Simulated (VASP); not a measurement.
Crystal: TaPtS3.

```
Ta Pt S
1.0
     4.37840    0.00000    0.00000
     0.00000    4.37840    0.00000
     0.00000    0.00000    4.37840
Ta Pt S
1 1 3
Direct
  0.50000 0.50000 0.50000
  0.00000 0.00000 0.00000
  0.50000 0.50000 0.00000
  0.50000 0.00000 0.50000
  0.00000 0.50000 0.50000
```

The cell was generated, and may not be a known phase.

| Property | Result |
| --- | --- |
| Program | VASP 6.6.1 |
| Task | relaxation of cell and atoms |
| Functional | PBE |
| Potentials or basis | VASP PAW PBE potentials, release 64 (Ta_pv, Pt, S) |
| Cutoff | 500 eV |
| k mesh | 4 × 4 × 4 |
| Occupations | gaussian, width 0.1 eV |
| Spin | no spin polarisation |

At the start: pressure 38.6 GPa; volume 16.79 Å³/atom.

Question: How do energy, volume and symmetry change on relaxing?

Answer: Over 5 steps the energy falls by 447.5 meV/atom and the volume is 21.35 Å³/atom (+27.2 %); space group Pm-3m (No. 221, to 0.1 Å) before and after.

Step by step:
| step | energy change (eV) | largest force (eV/Å) | pressure (GPa) | volume (Å³) |
| --- | --- | --- | --- | --- |
| 1 | 0.0000 | 0.0000 | 38.61 | 83.94 |
| 2 | -0.0887 | 0.0000 | -14.42 | 143.29 |
| 3 | -2.2331 | 0.0000 | -1.11 | 108.22 |
| 4 | -2.2373 | 0.0000 | -0.30 | 107.28 |
| 5 | -2.2375 | 0.0000 | 0.15 | 106.77 |

Final structure:
```xyz
5
Lattice="4.7441 0.0000 0.0000 0.0000 4.7441 0.0000 0.0000 0.0000 4.7441" Properties=species:S:1:pos:R:3 pbc="T T T"
Ta    2.3720    2.3720    2.3720
Pt    0.0000    0.0000    0.0000
S     2.3720    2.3720    0.0000
S     2.3720    0.0000    2.3720
S     0.0000    2.3720    2.3720
```

Caveat: the volume moved by over 15 % at a fixed basis, so the end points are rough; the highest band is partly filled, so the run has too few bands.

Timing: the PBE cell relaxation behind this (5 atoms in its input) took 3 min on one MPI rank of Intel Xeon 8481C. Launch command: `mpirun -np 1 vasp_std > vasp.out`. The host was shared, so the time is rough.
